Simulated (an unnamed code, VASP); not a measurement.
## TiO2 in VASP and in the unnamed code

File POSCAR:

```
TiO2
1.0
    4.5967496901      0.0000000000      0.0000000000
    0.0000000000      4.5967496901      0.0000000000
    0.0000000000      0.0000000000      2.9536714147
Ti O
2 4
Direct
    0.0000000000      0.0000000000     -0.0846404237
    0.5000000000      0.5000000000      0.4153595763
    0.3046118010      0.3046118010      0.0000000000
    0.1953881990      0.8046118010      0.5000000000
    0.6953881990      0.6953881990      0.0000000000
    0.8046118010      0.1953881990      0.5000000000
```

Contents of INCAR.step1:

```
PREC = Accurate ; ENCUT = 520
ISMEAR = 0 ; SIGMA = 0.05
LREAL = False ; LASPH = True
NELM = 100 ; NBANDS = 33
GGA = PE ; ALGO = Normal
EDIFF = 1E-4 ; LWAVE = True
LCHARG = False
```

INCAR.step2

```
PREC = Accurate ; ENCUT = 520
EDIFF = 1E-6 ; ISMEAR = 0
SIGMA = 0.05 ; LREAL = False
LASPH = True ; NELM = 100
ALGO = Normal ; ISIF = 2
LWAVE = False ; LCHARG = False
METAGGA = R2SCAN ; LMIXTAU = True
NBANDS = 33 ; ISTART = 1
```

Contents of KPOINTS:

```
Automatic mesh
0
Gamma
  6 6 10
```

Input for the unnamed code:

```yaml
crystal:
  lattice:
    - [4.5967496901, 0.0, 0.0]
    - [0.0, 4.5967496901, 0.0]
    - [0.0, 0.0, 2.9536714147]
  atoms:
    - { symbol: Ti, position: [0.0, 0.0, -0.0846404237] }
    - { symbol: Ti, position: [0.5, 0.5, 0.4153595763] }
    - { symbol: O, position: [0.304611801, 0.304611801, 0.0] }
    - { symbol: O, position: [0.195388199, 0.804611801, 0.5] }
    - { symbol: O, position: [0.695388199, 0.695388199, 0.0] }
    - { symbol: O, position: [0.804611801, 0.195388199, 0.5] }
basis:
  ecutwfc: 500
kpoints:
  mp_grid: { grid: [6, 6, 10] }
hamiltonian:
  xc: r2scan
scf:
  occupations: { method: gaussian, width: 0.05 }
output:
  forces: true
  stress: true
  eigenvalues: true
```

Change from the starting cell: all Ti atoms moved -0.250 Å, as atom 1 along Cartesian [0 0 1].

Alike in both runs: task single point; functional r2SCAN; k mesh 6 × 6 × 10; occupations gaussian, width 0.05 eV; no spin polarisation.

|  | VASP | unnamed code |
| --- | --- | --- |
| version | VASP 6.6.1 | unnamed code |
| potentials or method | VASP PAW PBE potentials, release 64 (Ti_sv, O) | scalar-relativistic, plane waves, PAW |
| plane-wave cutoff (eV) | 520 | 500 |
| valence electrons in the cell | 48 | 48 |

VASP gave:

| Property | Result |
| --- | --- |
| gap on the k mesh at the Fermi level (eV) | 2.93 |
| least direct gap on the mesh (eV) | 3.40 |
| pressure (GPa) | 10.8 |
| traceless stress, the component that is largest in VASP (GPa) | 3.55 |
| rms of the force components (eV/Å) | 0.885 |

Question: Which values does the unnamed code return?

Answer: gap on the k mesh at the Fermi level (eV): 2.92; least direct gap on the mesh (eV): 3.38; pressure (GPa): 9.4; traceless stress, the component that is largest in VASP (GPa): 3.14; rms of the force components (eV/Å): 0.768.

VASP's potentials were made for PBE, not for r2SCAN. Atom by atom the forces differ by 0.118 eV/Å (rms over components).

Run times:

|  | VASP | unnamed code |
| --- | --- | --- |
| wall time | not given | 39 s |
| run on | 1 core | 1 thread |
| processor | Intel Xeon Platinum 8488C (Sapphire Rapids) | Intel Xeon at 2.5 GHz (Skylake/Cascade Lake) |
| launch command | `mpirun -np 1 vasp_std > vasp.out` | `dft run input.yaml --threads 1 --pin off --max-ram 2560MiB --backend cpu --events-out ev --progress --plain --runs-dir out` |

Each run was timed once on a shared host, so it is rough. A time includes anything else that the run computed. The unnamed code was a development build.
